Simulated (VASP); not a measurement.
In2O3:

```
In O
1.0
    -5.05850    5.05850    5.05850
     5.05850   -5.05850    5.05850
     5.05850    5.05850   -5.05850
In O
16 24
Direct
  0.50000 0.50000 0.50000
  0.50000 0.00000 0.00000
  0.00000 0.50000 0.00000
  0.00000 0.00000 0.50000
  0.25000 0.71630 0.46630
  0.75000 0.78370 0.03370
  0.46630 0.25000 0.71630
  0.03370 0.75000 0.78370
  0.71630 0.46630 0.25000
  0.78370 0.03370 0.75000
  0.75000 0.28370 0.53370
  0.25000 0.21630 0.96630
  0.53370 0.75000 0.28370
  0.96630 0.25000 0.21630
  0.28370 0.53370 0.75000
  0.21630 0.96630 0.25000
  0.53540 0.77080 0.54700
  0.72380 0.98840 0.95300
  0.96460 0.51160 0.23540
  0.77620 0.72920 0.26460
  0.54700 0.53540 0.77080
  0.95300 0.72380 0.98840
  0.23540 0.96460 0.51160
  0.26460 0.77620 0.72920
  0.77080 0.54700 0.53540
  0.98840 0.95300 0.72380
  0.51160 0.23540 0.96460
  0.72920 0.26460 0.77620
  0.46460 0.22920 0.45300
  0.27620 0.01160 0.04700
  0.03540 0.48840 0.76460
  0.22380 0.27080 0.73540
  0.45300 0.46460 0.22920
  0.04700 0.27620 0.01160
  0.76460 0.03540 0.48840
  0.73540 0.22380 0.27080
  0.22920 0.45300 0.46460
  0.01160 0.04700 0.27620
  0.48840 0.76460 0.03540
  0.27080 0.73540 0.22380
```

- Program: VASP 6.6.1
- Task: relaxation of cell and atoms
- Functional: LDA
- Potentials or basis: VASP PAW LDA potentials, release 64 (In_d, O)
- Cutoff: 600 eV
- k mesh: 3 × 3 × 3
- Occupations: gaussian, width 0.01 eV
- Spin: no spin polarisation

At the start: pressure -2.8 GPa; volume 12.94 Å³/atom.

**Question.** Where does the relaxation end?

**Answer.** Over 12 steps the energy falls by 4.5 meV/atom and the volume is 12.77 Å³/atom (-1.4 %); space group Ia-3 (No. 206, to 0.1 Å) before and after.

The path:
| step | energy change (eV) | largest force (eV/Å) | pressure (GPa) | volume (Å³) |
| --- | --- | --- | --- | --- |
| 1 | 0.0000 | 0.3662 | -2.79 | 517.76 |
| 2 | -0.0703 | 0.0740 | 3.35 | 501.05 |
| 3 | -0.1340 | 0.1972 | 0.73 | 507.80 |
| 4 | -0.1715 | 0.0789 | 0.18 | 509.79 |
| 5 | -0.1739 | 0.0818 | -0.01 | 510.43 |
| 6 | -0.1794 | 0.0406 | 0.00 | 510.65 |
| 7 | -0.1807 | 0.0338 | -0.01 | 510.85 |
| 8 | -0.1807 | 0.0338 | -0.01 | 510.83 |
| 9 | -0.1818 | 0.0095 | -0.01 | 510.85 |
| 10 | -0.1818 | 0.0123 | -0.02 | 510.85 |
| 11 | -0.1819 | 0.0065 | 0.02 | 510.75 |
| 12 | -0.1819 | 0.0029 | 0.06 | 510.66 |

Final structure:
```yaml
crystal:
  lattice:
    - [-5.03530, 5.03530, 5.03530]
    - [5.03530, -5.03530, 5.03530]
    - [5.03530, 5.03530, -5.03530]
  atoms:
    - { symbol: In, position: [0.50000, 0.50000, 0.50000] }
    - { symbol: In, position: [0.50000, 0.00000, 0.00000] }
    - { symbol: In, position: [0.00000, 0.50000, 0.00000] }
    - { symbol: In, position: [0.00000, 0.00000, 0.50000] }
    - { symbol: In, position: [0.25000, 0.71665, 0.46665] }
    - { symbol: In, position: [0.75000, 0.78335, 0.03335] }
    - { symbol: In, position: [0.46665, 0.25000, 0.71665] }
    - { symbol: In, position: [0.03335, 0.75000, 0.78335] }
    - { symbol: In, position: [0.71665, 0.46665, 0.25000] }
    - { symbol: In, position: [0.78335, 0.03335, 0.75000] }
    - { symbol: In, position: [0.75000, 0.28335, 0.53335] }
    - { symbol: In, position: [0.25000, 0.21665, 0.96665] }
    - { symbol: In, position: [0.53335, 0.75000, 0.28335] }
    - { symbol: In, position: [0.96665, 0.25000, 0.21665] }
    - { symbol: In, position: [0.28335, 0.53335, 0.75000] }
    - { symbol: In, position: [0.21665, 0.96665, 0.25000] }
    - { symbol: O, position: [0.53592, 0.77196, 0.54446] }
    - { symbol: O, position: [0.72750, 0.99146, 0.95554] }
    - { symbol: O, position: [0.96408, 0.50854, 0.23605] }
    - { symbol: O, position: [0.77250, 0.72804, 0.26395] }
    - { symbol: O, position: [0.54446, 0.53592, 0.77196] }
    - { symbol: O, position: [0.95554, 0.72750, 0.99146] }
    - { symbol: O, position: [0.23605, 0.96408, 0.50854] }
    - { symbol: O, position: [0.26395, 0.77250, 0.72804] }
    - { symbol: O, position: [0.77196, 0.54446, 0.53592] }
    - { symbol: O, position: [0.99146, 0.95554, 0.72750] }
    - { symbol: O, position: [0.50854, 0.23605, 0.96408] }
    - { symbol: O, position: [0.72804, 0.26395, 0.77250] }
    - { symbol: O, position: [0.46408, 0.22804, 0.45554] }
    - { symbol: O, position: [0.27250, 0.00854, 0.04446] }
    - { symbol: O, position: [0.03592, 0.49146, 0.76395] }
    - { symbol: O, position: [0.22750, 0.27196, 0.73605] }
    - { symbol: O, position: [0.45554, 0.46408, 0.22804] }
    - { symbol: O, position: [0.04446, 0.27250, 0.00854] }
    - { symbol: O, position: [0.76395, 0.03592, 0.49146] }
    - { symbol: O, position: [0.73605, 0.22750, 0.27196] }
    - { symbol: O, position: [0.22804, 0.45554, 0.46408] }
    - { symbol: O, position: [0.00854, 0.04446, 0.27250] }
    - { symbol: O, position: [0.49146, 0.76395, 0.03592] }
    - { symbol: O, position: [0.27196, 0.73605, 0.22750] }
```

Timing: the LDA cell relaxation behind this (40 atoms in its input) took 3.8 min on one NVIDIA H100 GPU, with one MPI rank of Intel Xeon 8481C. Launch command: `mpirun -np 1 vasp_std > vasp.out`. The host was shared with other jobs, which can slow a run.
